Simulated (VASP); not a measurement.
# Fe in VASP: single point with PBE

Aim: the single point of Fe with PBE.

All numbers are computed with VASP 6.6.1; they aren't measurements. Logs are shortened: lines on timing, memory, paths and dates and some standing lists are left out, and cuts for length are marked.

### 1 The cell of the first run

The cell holds a slab with vacuum, 1 atom: a = 2.550 Å, b = 2.550 Å, c = 12.000 Å, α = 90.00°, β = 90.00°, γ = 90.00°.

### 2 Single point, PBE, non-collinear spin, typed start

File INCAR:

```
SYSTEM = Fe
ALGO = Normal
EDIFF = 1E-6
ENCUT = 520
GGA = PE
GGA_COMPAT = .False.
ISIF = 2
ISMEAR = -1
LASPH = .True.
LCHARG = .True.
LMAXMIX = 4
LNONCOLLINEAR = .True.
LORBIT = 11
LREAL = .False.
LVHAR = .True.
LWAVE = .False.
MAGMOM = 2.121 0 2.121
NBANDS = 19
NELM = 200
NELMDL = -8
PREC = Accurate
SIGMA = 0.1
```

File KPOINTS:

```
k-points
0
Gamma
  4 4 1
  0 0 0
```

File POSCAR:

```
Fe
1.0
    2.5500000000      0.0000000000      0.0000000000
    0.0000000000      2.5500000000      0.0000000000
    0.0000000000      0.0000000000     12.0000000000
Fe
1
Direct
    0.0000000000      0.0000000000      0.5000000000
```

Potentials or basis: VASP PAW PBE potentials, release 64 (Fe).

The run is started by

```bash
> cat potpaw_PBE.64/Fe/POTCAR > POTCAR
> mpirun -np 1 vasp_ncl > vasp.out
```

OUTCAR:

```text
SYSTEM = Fe
   EDIFF = 1E-6
   ENCUT = 520
   GGA = PE
   ISIF = 2
   ISMEAR = -1
   LASPH = .True.
   LNONCOLLINEAR = .True.
   LORBIT = 11
   LREAL = .False.
   NELM = 200
   NELMDL = -8
   PREC = Accurate

 ion  position               nearest neighbor table
   1  0.000  0.000  0.500-

  LATTYP: Found a simple tetragonal cell.
 ALAT       =     2.5500000000
 C/A-ratio  =     4.7058823529

  Lattice vectors:

 A1 = (   2.5500000000,   0.0000000000,   0.0000000000)
 A2 = (   0.0000000000,   2.5500000000,   0.0000000000)
 A3 = (   0.0000000000,   0.0000000000,  12.0000000000)

Analysis of symmetry for initial positions (statically):
=====================================================================
 Subroutine PRICEL returns:
 Original cell was already a primitive cell.

 Routine SETGRP: Setting up the symmetry group for a
 simple tetragonal supercell.

 Subroutine GETGRP returns: Found 16 space group operations
 (whereof 16 operations were pure point group operations)
 out of a pool of 16 trial point group operations.

The static configuration has the point symmetry D_4h.

Analysis of symmetry for dynamics (positions and initial velocities):
=====================================================================
 Subroutine PRICEL returns:
 Original cell was already a primitive cell.

 Routine SETGRP: Setting up the symmetry group for a
 simple tetragonal supercell.

 Subroutine GETGRP returns: Found 16 space group operations
 (whereof 16 operations were pure point group operations)
 out of a pool of 16 trial point group operations.

The dynamic configuration has the point symmetry D_4h.

Analysis of structural, dynamic, and magnetic symmetry:
=====================================================================
 Subroutine PRICEL returns:
 Original cell was already a primitive cell.

 Routine SETGRP: Setting up the symmetry group for a
 simple tetragonal supercell.

 Subroutine GETGRP returns: Found  2 space group operations
 (whereof  2 operations were pure point group operations)
 out of a pool of 16 trial point group operations.

The overall configuration has the point symmetry S_2 .

 Subroutine INISYM returns: Found  2 space group operations
 (whereof  2 operations are pure point group operations),
 and found     1 'primitive' translations

----------------------------------------------------------------------------------------

                                     Primitive cell

  volume of cell :      78.0300

  direct lattice vectors                    reciprocal lattice vectors
     2.550000000  0.000000000  0.000000000     0.392156863  0.000000000  0.000000000
     0.000000000  2.550000000  0.000000000     0.000000000  0.392156863  0.000000000
     0.000000000  0.000000000 12.000000000     0.000000000  0.000000000  0.083333333

  length of vectors
     2.550000000  2.550000000 12.000000000     0.392156863  0.392156863  0.083333333

  position of ions in fractional coordinates (direct lattice)
     0.000000000  0.000000000  0.500000000

  ion indices of the primitive-cell ions
   primitive index   ion index
                 1           1

----------------------------------------------------------------------------------------

 KPOINTS: k-points

Automatic generation of k-mesh.
 Grid dimensions read from file:
 generate k-points for:    4    4    1

 Generating k-lattice:

  Cartesian coordinates                     Fractional coordinates (reciprocal lattice)
     0.098039216  0.000000000  0.000000000     0.250000000  0.000000000  0.000000000
     0.000000000  0.098039216  0.000000000     0.000000000  0.250000000  0.000000000
     0.000000000  0.000000000  0.083333333     0.000000000  0.000000000  1.000000000

  Length of vectors
     0.098039216  0.098039216  0.083333333

  Shift w.r.t. Gamma in fractional coordinates (k-lattice)
     0.000000000  0.000000000  0.000000000

 Subroutine IBZKPT returns following result:
 ===========================================

 Found     10 irreducible k-points:

 Following reciprocal coordinates:
            Coordinates               Weight
  0.000000  0.000000  0.000000      1.000000
  0.250000  0.000000  0.000000      2.000000
  0.000000  0.250000  0.000000      2.000000
  0.500000  0.000000  0.000000      1.000000
  0.000000  0.500000  0.000000      1.000000
  0.250000  0.250000  0.000000      2.000000
 -0.250000  0.250000  0.000000      2.000000
  0.500000  0.250000  0.000000      2.000000
 -0.250000  0.500000  0.000000      2.000000
  0.500000  0.500000  0.000000      1.000000
   k-points           NKPTS =     10   k-points in BZ     NKDIM =     10   number of bands    NBANDS=     19
   number of dos      NEDOS =    301   number of ions     NIONS =      1
   total plane-waves  NPLWV =  36000
   dimension x,y,z NGX =    20 NGY =   20 NGZ =   90
   dimension x,y,z NGXF=    40 NGYF=   40 NGZF=  180
   ions per type =               1
   NGX,Y,Z   is equivalent  to a cutoff of  13.04, 13.04, 12.47 a.u.
   NGXF,Y,Z  is equivalent  to a cutoff of  26.08, 26.08, 24.94 a.u.
 SYSTEM =  Fe
   PREC   = accura    normal or accurate (medium, high low for compatibility)
   ISTART =      0    job   : 0-new  1-cont  2-samecut
   ICHARG =      2    charge: 1-file 2-atom 10-const
   ISPIN  =      1    spin polarized calculation?
   LNONCOLLINEAR =      T non collinear calculations
   LSORBIT =      F    spin-orbit coupling
   LASPH  =      T    aspherical Exc in radial PAW
   ENCUT  =  520.0 eV  38.22 Ry    6.18 a.u.   4.74  4.74 22.31*2*pi/ulx,y,z
   NELM   =    200;   NELMIN=  2; NELMDL= -8     # of ELM steps
   EDIFF  = 0.1E-05   stopping-criterion for ELM
   LREAL  =      F    real-space projection
   EDIFFG = 0.1E-04   stopping-criterion for IOM
   NSW    =      0    number of steps for IOM
   IBRION =     -1    ionic relax: 0-MD 1-quasi-New 2-CG
   NFREE  =      0    steps in history (QN), initial steepest desc. (CG)
   ISIF   =      2    stress and relaxation
   ISYM   =      2    0-nonsym 1-usesym 2-fastsym
   POTIM  = 0.5000    time-step for ionic-motion
   TEBEG  =    0.0;   TEEND  =   0.0 temperature during run
   PSTRESS=    0.0 pullay stress
   NELECT =       8.0000    total number of electrons
   NUPDOWN=      -1.0000    fix difference up-down
   EMIN   =  10.00;   EMAX   =-10.00  energy-range for DOS
   EFERMI =   0.00;   METHOD = LEGACY
   ISMEAR =    -1;   SIGMA  =   0.10  broadening in eV -4-tet -1-fermi 0-gaus
   EFERMI_NEDOS =   21; number of points for ismear=-14 and -15
   IALGO  =     38    algorithm
   IMIX   =      4    mixing-type and parameters
     AMIX     =   0.40;   BMIX     =  1.00
     AMIX_MAG =   1.60;   BMIX_MAG =  1.00
  volume/ion in A,a.u.               =      78.03       526.57
  Fermi-wavevector in a.u.,A,eV,Ry     =   0.766216  1.447937  7.987793  0.587086
  Thomas-Fermi vector in A             =   1.866506
   LORBIT       =     11    0 simple, 1 ext, 2 COOP (PROOUT), +10 PAW based schemes
   GGA     = PE    functional components
   LHFCALC =     F    Hartree Fock is set to
   AEXX    =    0.0000 exact exchange contribution
   IVDW    =     0    specifies the selected vdW correction
   LEPSILON=     F    determine dielectric tensor
   LRPA    =     F    only Hartree local field effects (RPA)
  energy-cutoff  :      520.00
  volume of cell :       78.03
 maximum number of plane-waves:      4236
 NGX is ok and might be reduce to    20
   NGX =  9   NGY =  9   NGZ = 45

 number of electron       7.9999997 magnetization       2.2134093     -0.0001940      2.2113660

 number of electron       7.9999997 magnetization       2.2131651      0.0002967      2.2117681

 Free energy of the ion-electron system (eV)
  ---------------------------------------------------
  ext. energy  EPLUGINS =         0.00000000
  ---------------------------------------------------
  free energy    TOTEN  =        -6.28240080 eV

  energy without entropy =       -6.23049957  energy(sigma->0) =       -6.25645018

 E-fermi :  -2.5605     XC(G=0):  -3.6341

 val. band max:       -2.5682330916   @ k =  -0.2500   0.2500   0.0000
 cond. band min:      -2.3270159263   @ k =   0.0000   0.0000   0.0000
 fundamental gap:      0.2412171653
 Fermi energy:        -2.5604881206

 k-point     1 :       0.0000    0.0000    0.0000
  band No.  band energies     occupation
      1      -7.8683      1.00000
      2      -7.2331      1.00000
      3      -6.0695      1.00000
      4      -5.5682      1.00000
      5      -4.2291      1.00000
      6      -4.2288      1.00000
[... 11 lines left out ...]
     18       2.7553      0.00000
     19       3.4378      0.00000

 k-point     2 :       0.2500    0.0000    0.0000
  band No.  band energies     occupation
      1      -6.6422      1.00000
      2      -5.7313      1.00000
      3      -5.3054      1.00000
      4      -5.1719      1.00000
      5      -5.1476      1.00000
      6      -4.1773      1.00000
[... 11 lines left out ...]
     18       4.3260      0.00000
     19       4.7666      0.00000

 k-point     3 :       0.0000    0.2500    0.0000
  band No.  band energies     occupation
      1      -6.6422      1.00000
      2      -5.7313      1.00000
      3      -5.3053      1.00000
      4      -5.1719      1.00000
      5      -5.1476      1.00000
      6      -4.1773      1.00000
[... 126 lines left out ...]
      1      -5.7437      1.00000
      2      -5.5433      1.00000
      3      -5.0861      1.00000
      4      -4.7715      1.00000
      5      -4.2289      1.00000
      6      -3.3939      0.99976
[... 11 lines left out ...]
     18       6.7397      0.00000
     19       8.1672      0.00000

 k-point    10 :       0.5000    0.5000    0.0000
  band No.  band energies     occupation
      1      -6.4652      1.00000
      2      -5.3184      1.00000
      3      -5.3181      1.00000
      4      -4.7650      1.00000
      5      -4.1314      1.00000
      6      -2.8397      0.94224
[... 11 lines left out ...]
     18       8.5868      0.00000
     19       9.0003      0.00000

------------------------ aborting loop because EDIFF is reached ----------------------------------------

  FORCE on cell =-STRESS in cart. coord.  units (eV):
  Direction    XX          YY          ZZ          XY          YZ          ZX
  --------------------------------------------------------------------------------------
  -------------------------------------------------------------------------------------
  Total       -2.0508791     -2.0509165     -0.0004861     -0.0002256      0.0000534      0.0000683
  in kB      -42.1103675    -42.1111361     -0.0099815     -0.0046318      0.0010964      0.0014021
  external PRESSURE =     -28.0771617 kB  Pullay stress =       0.0000000 kB

 VOLUME and BASIS-vectors are now :
 -----------------------------------------------------------------------------
  energy-cutoff  :      520.00
  volume of cell :       78.03
      direct lattice vectors                 reciprocal lattice vectors
     2.550000000  0.000000000  0.000000000     0.392156863  0.000000000  0.000000000
     0.000000000  2.550000000  0.000000000     0.000000000  0.392156863  0.000000000
     0.000000000  0.000000000 12.000000000     0.000000000  0.000000000  0.083333333

 POSITION                                       TOTAL-FORCE (eV/Angst)
 -----------------------------------------------------------------------------------
      0.00000      0.00000      6.00000         0.000000      0.000000      0.000000
 -----------------------------------------------------------------------------------
    total drift:                                0.000000      0.000000     -0.000000

  FREE ENERGIE OF THE ION-ELECTRON SYSTEM (eV)
  ---------------------------------------------------
  free  energy   TOTEN  =        -6.2824008019 eV

  energy  without entropy=       -6.2304995679  energy(sigma->0) =       -6.25645018

 total charge

# of ion       s       p       d       tot
------------------------------------------
    1        0.452   0.196   6.117   6.765

 magnetization (x)

# of ion       s       p       d       tot
------------------------------------------
    1        0.036  -0.005   2.137   2.168

 magnetization (y)

# of ion       s       p       d       tot
------------------------------------------
    1        0.000  -0.000   0.000   0.000

 magnetization (z)

# of ion       s       p       d       tot
------------------------------------------
    1        0.036  -0.005   2.136   2.167
```

It took 2.8 min on 1 thread of Intel Xeon 8481C, shared host; peak memory 0.34 GiB.

What came out:

* Free energy: -6.2824 eV
* Band gap on the k mesh: zero (bands 8 and 9 overlap by 1.14 eV)
* Net moment: 3.13 μB per cell
* Valence electrons inside the program's atomic spheres: Fe 6.76

Moments on the atoms (μB; x, y, z):
```
Fe  2.17 0.00 2.17
```

Caveat: the k points lie up to 0.62 Å⁻¹ apart, too coarse for converged energies and pressures of a metal; there is no dipole correction, which matters where the two faces differ.

The gap in the log of VASP goes by the Fermi energy; the results here count the filled bands.